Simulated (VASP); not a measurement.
# Zr (P6_3/mmc) in VASP: single point with PBEsol

Aim: the single point of Zr with PBEsol.

Program: VASP 6.6.1. These are calculated values, not measurements. Logs are shortened: lines on timing, memory, paths and dates and some standing lists are left out, and cuts for length are marked.

## (1) The cell of the first run

It takes space group P6_3/mmc (No. 194, hexagonal). The conventional cell has a = 3.190 Å, b = 3.190 Å, c = 5.110 Å, α = 90.00°, β = 90.00°, γ = 120.00°. Zr (site symmetry -6m2) has 12 Zr at 3.15 to 3.19 Å within 4.1 Å.

## (2) Single point, PBEsol

Input file INCAR:

```
PREC = Accurate
ENCUT = 500
EDIFF = 1E-6
ISMEAR = 0
SIGMA = 0.1
LREAL = False
LASPH = True
NELM = 120
ALGO = Normal
ISIF = 2
LWAVE = False
LCHARG = False
GGA = PS
NBANDS = 19
GGA_COMPAT = False
```

Input file KPOINTS:

```
regular mesh
0
Gamma
  6 6 4
```

Input file POSCAR:

```
Zr
1.0
    3.1900000000      0.0000000000      0.0000000000
   -1.5950000000      2.7626210000      0.0000000000
    0.0000000000      0.0000000000      5.1100000000
Zr
2
Direct
    0.3333333000      0.6666667000      0.2500000000
    0.6666667000      0.3333333000      0.7500000000
```

Potentials or basis: VASP PAW PBE potentials, release 64 (Zr_sv).

Run with:

```bash
> cat potpaw_PBE.64/Zr_sv/POTCAR > POTCAR
> mpirun -np 1 vasp_std > vasp.out
```

OUTCAR:

```text
PREC = Accurate
   ENCUT = 500
   EDIFF = 1E-6
   ISMEAR = 0
   LREAL = False
   LASPH = True
   NELM = 120
   ISIF = 2
   GGA = PS

 ion  position               nearest neighbor table
   1  0.333  0.667  0.250-   2 3.15   2 3.15   2 3.15   2 3.15   2 3.15   2 3.15
   2  0.667  0.333  0.750-   1 3.15   1 3.15   1 3.15   1 3.15   1 3.15   1 3.15

  LATTYP: Found a hexagonal cell.
 ALAT       =     3.1900000000
 C/A-ratio  =     1.6018808777

  Lattice vectors:

 A1 = (   3.1900000000,   0.0000000000,   0.0000000000)
 A2 = (  -1.5950000000,   2.7626210000,   0.0000000000)
 A3 = (   0.0000000000,   0.0000000000,   5.1100000000)

Analysis of symmetry for initial positions (statically):
=====================================================================
 Subroutine PRICEL returns:
 Original cell was already a primitive cell.

 Routine SETGRP: Setting up the symmetry group for a
 hexagonal supercell.

 Subroutine GETGRP returns: Found 24 space group operations
 (whereof 12 operations were pure point group operations)
 out of a pool of 24 trial point group operations.

The static configuration has the point symmetry D_3d.
 The point group associated with its full space group is D_6h.

Analysis of symmetry for dynamics (positions and initial velocities):
=====================================================================
 Subroutine PRICEL returns:
 Original cell was already a primitive cell.

 Routine SETGRP: Setting up the symmetry group for a
 hexagonal supercell.

 Subroutine GETGRP returns: Found 24 space group operations
 (whereof 12 operations were pure point group operations)
 out of a pool of 24 trial point group operations.

The dynamic configuration has the point symmetry D_3d.
 The point group associated with its full space group is D_6h.

 Subroutine INISYM returns: Found 24 space group operations
 (whereof 12 operations are pure point group operations),
 and found     1 'primitive' translations

----------------------------------------------------------------------------------------

[... 71 lines left out ...]
   number of dos      NEDOS =    301   number of ions     NIONS =      2
   total plane-waves  NPLWV =  23040
   dimension x,y,z NGX =    24 NGY =   24 NGZ =   40
   dimension x,y,z NGXF=    48 NGYF=   48 NGZF=   80
   ions per type =               2
   NGX,Y,Z   is equivalent  to a cutoff of  12.51, 12.51, 13.01 a.u.
   NGXF,Y,Z  is equivalent  to a cutoff of  25.02, 25.02, 26.03 a.u.
 SYSTEM =  unknown system
   PREC   = accura    normal or accurate (medium, high low for compatibility)
   ISTART =      0    job   : 0-new  1-cont  2-samecut
   ICHARG =      2    charge: 1-file 2-atom 10-const
   ISPIN  =      1    spin polarized calculation?
   LNONCOLLINEAR =      F non collinear calculations
   LSORBIT =      F    spin-orbit coupling
   LASPH  =      T    aspherical Exc in radial PAW
   ENCUT  =  500.0 eV  36.75 Ry    6.06 a.u.   5.82  5.82  9.32*2*pi/ulx,y,z
   NELM   =    120;   NELMIN=  2; NELMDL= -5     # of ELM steps
   EDIFF  = 0.1E-05   stopping-criterion for ELM
   LREAL  =      F    real-space projection
[... 7 lines left out ...]
   TEBEG  =    0.0;   TEEND  =   0.0 temperature during run
   PSTRESS=    0.0 pullay stress
   NELECT =      24.0000    total number of electrons
   NUPDOWN=      -1.0000    fix difference up-down
   EMIN   =  10.00;   EMAX   =-10.00  energy-range for DOS
   EFERMI =   0.00;   METHOD = LEGACY
   ISMEAR =     0;   SIGMA  =   0.10  broadening in eV -4-tet -1-fermi 0-gaus
   EFERMI_NEDOS =   21; number of points for ismear=-14 and -15
   IALGO  =     38    algorithm
   IMIX   =      4    mixing-type and parameters
     AMIX     =   0.40;   BMIX     =  1.00
     AMIX_MAG =   1.60;   BMIX_MAG =  1.00
  volume/ion in A,a.u.               =      22.52       151.95
  Fermi-wavevector in a.u.,A,eV,Ry     =   1.327295  2.508225 23.969564  1.761713
  Thomas-Fermi vector in A             =   2.456618
   LORBIT       =      0    0 simple, 1 ext, 2 COOP (PROOUT), +10 PAW based schemes
   GGA     = PS    functional components
   LHFCALC =     F    Hartree Fock is set to
   AEXX    =    0.0000 exact exchange contribution
   IVDW    =     0    specifies the selected vdW correction
   LEPSILON=     F    determine dielectric tensor
   LRPA    =     F    only Hartree local field effects (RPA)
 non-spin polarized calculation
 Gauss-broadening in eV      SIGMA  =   0.10
  energy-cutoff  :      500.00
  volume of cell :       45.03
 maximum number of plane-waves:      1170
 NGX is ok and might be reduce to    24

 number of electron      24.0000000 magnetization

 Free energy of the ion-electron system (eV)
  ---------------------------------------------------
  ext. energy  EPLUGINS =         0.00000000
  ---------------------------------------------------
  free energy    TOTEN  =       -18.16207452 eV

  energy without entropy =      -18.14830300  energy(sigma->0) =      -18.15518876

 E-fermi :   9.2851     XC(G=0): -11.3554

 val. band max:        9.2536855371   @ k =   0.0000   0.0000   0.5000
 cond. band min:       9.3324470900   @ k =   0.1667   0.1667   0.5000
 fundamental gap:      0.0787615528
 Fermi energy:         9.2850939766

 k-point     1 :       0.0000    0.0000    0.0000
  band No.  band energies     occupation
      1     -39.4255      2.00000
      2     -39.2499      2.00000
      3     -18.0429      2.00000
      4     -17.0579      2.00000
      5     -17.0579      2.00000
      6     -16.9234      2.00000
[... 439 lines left out ...]
      6     -17.5254      2.00000
[... 11 lines left out ...]
     18      13.8303      0.00000
     19      17.6209      0.00000

------------------------ aborting loop because EDIFF is reached ----------------------------------------

  FORCE on cell =-STRESS in cart. coord.  units (eV):
  Direction    XX          YY          ZZ          XY          YZ          ZX
  --------------------------------------------------------------------------------------
  -------------------------------------------------------------------------------------
  Total       -0.1453833     -0.1453833     -0.0214668      0.0000000      0.0000000      0.0000000
  in kB       -5.1724016     -5.1724015     -0.7637378      0.0000000      0.0000000      0.0000000
  external PRESSURE =      -3.7028469 kB  Pullay stress =       0.0000000 kB

 VOLUME and BASIS-vectors are now :
 -----------------------------------------------------------------------------
  energy-cutoff  :      500.00
  volume of cell :       45.03
      direct lattice vectors                 reciprocal lattice vectors
     3.190000000  0.000000000  0.000000000     0.313479624  0.180987548  0.000000000
    -1.595000000  2.762621000  0.000000000     0.000000000  0.361975095  0.000000000
     0.000000000  0.000000000  5.110000000     0.000000000  0.000000000  0.195694716

 POSITION                                       TOTAL-FORCE (eV/Angst)
 -----------------------------------------------------------------------------------
     -0.00000      1.84175      1.27750         0.000000     -0.000000      0.000000
      1.59500      0.92087      3.83250        -0.000000      0.000000      0.000000
 -----------------------------------------------------------------------------------
    total drift:                               -0.000097      0.000056     -0.000002

  FREE ENERGIE OF THE ION-ELECTRON SYSTEM (eV)
  ---------------------------------------------------
  free  energy   TOTEN  =       -18.1620745216 eV

  energy  without entropy=      -18.1483029962  energy(sigma->0) =      -18.15518876
```

OSZICAR:

```text
N       E                     dE             d eps       ncg     rms          rms(c)
DAV:   1     0.213707324039E+03    0.21371E+03   -0.12978E+04   798   0.123E+03
DAV:   2    -0.271670624801E+01   -0.21642E+03   -0.21251E+03   967   0.362E+02
DAV:   3    -0.183068805077E+02   -0.15590E+02   -0.15457E+02  1356   0.709E+01
DAV:   4    -0.189325942567E+02   -0.62571E+00   -0.62528E+00   960   0.125E+01
DAV:   5    -0.189436787278E+02   -0.11084E-01   -0.11082E-01  1168   0.152E+00    0.160E+01
DAV:   6    -0.182894692215E+02    0.65421E+00   -0.97170E-01   851   0.737E+00    0.644E+00
DAV:   7    -0.181575398947E+02    0.13193E+00   -0.63324E-01  1114   0.514E+00    0.116E+00
DAV:   8    -0.181618393284E+02   -0.42994E-02   -0.35179E-02  1035   0.149E+00    0.251E-01
DAV:   9    -0.181620925620E+02   -0.25323E-03   -0.13111E-03  1022   0.320E-01    0.247E-02
DAV:  10    -0.181620722847E+02    0.20277E-04   -0.48087E-05  1127   0.392E-02    0.232E-02
DAV:  11    -0.181620745300E+02   -0.22453E-05   -0.83436E-06   879   0.318E-02    0.164E-03
DAV:  12    -0.181620745216E+02    0.83837E-08   -0.26918E-07   495   0.393E-03
   1 F= -.18162075E+02 E0= -.18155189E+02  d E =-.137715E-01
```

It took 12 s on 1 thread of Intel Xeon (Emerald Rapids), shared host; peak memory 0.16 GiB.

Results:

```yaml
Free_energy: -18.1621 eV
Pressure: -0.4 GPa
Band_gap_on_the_k_mesh: zero (bands 12 and 13 overlap by 0.86 eV)
```

Caveat: the k points lie up to 0.38 Å⁻¹ apart, too coarse for converged energies and pressures of a metal; the PAW data sets were made with another functional, which shifts forces and pressure a little.

The gap in the log of VASP goes by the Fermi energy; the results here count the filled bands.